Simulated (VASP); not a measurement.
The system is Sn.

```
Sn
1.0
     0.00000    3.23334    3.23334
     3.23334    0.00000    3.23334
     3.23334    3.23334    0.00000
Sn
2
Cartesian
  4.8500 4.8500 4.8500
  3.2333 3.2333 3.2333
```

This isn't the form of Sn at room conditions, which is tetragonal (white tin).

| Property | Result |
| --- | --- |
| Program | VASP 6.6.1 |
| Task | relaxation of cell and atoms |
| Functional | r2SCAN |
| Dispersion | D3(BJ) |
| Potentials or basis | VASP PAW PBE potentials, release 64 (Sn_d) |
| Cutoff | 600 eV |
| k mesh | 7 × 7 × 7 |
| Occupations | fermi-dirac, width 0.05 eV |
| Spin | no spin polarisation |

At the start: pressure 1.6 GPa; volume 33.80 Å³/atom.

Where does the relaxation end?

Over 3 steps the energy falls by 5.2 meV/atom and the volume is 34.90 Å³/atom (+3.3 %); space group Fd-3m (No. 227, to 0.1 Å) before and after.

The path:
```
step  energy change (eV)  largest force (eV/Å)  pressure (GPa)  volume (Å³)
   1              0.0000                0.0000            1.57        67.61
   2             -0.0081                0.0000           -0.66        70.90
   3             -0.0104                0.0000            0.00        69.81
```

Final structure:
```cif
data_structure
_symmetry_space_group_name_H-M 'P 1'
_symmetry_Int_Tables_number 1
_cell_length_a 4.6217
_cell_length_b 4.6217
_cell_length_c 4.6217
_cell_angle_alpha 60.000
_cell_angle_beta 60.000
_cell_angle_gamma 60.000
_cell_volume 69.81
loop_
_atom_site_label
_atom_site_type_symbol
_atom_site_fract_x
_atom_site_fract_y
_atom_site_fract_z
_atom_site_occupancy
Sn1 Sn 0.75000 0.75000 0.75000 1
Sn2 Sn 0.50000 0.50000 0.50000 1
```

Caveat: the PAW data sets were made with another functional, which shifts forces and pressure a little.

Cost: the r2SCAN+D3(BJ) cell relaxation behind this (2 atoms in its input) took 3.3 min on one MPI rank of Intel Xeon Platinum 8488C (Sapphire Rapids). Launch command: `mpirun -np 1 vasp_std > vasp.out`. The host was shared with other jobs.
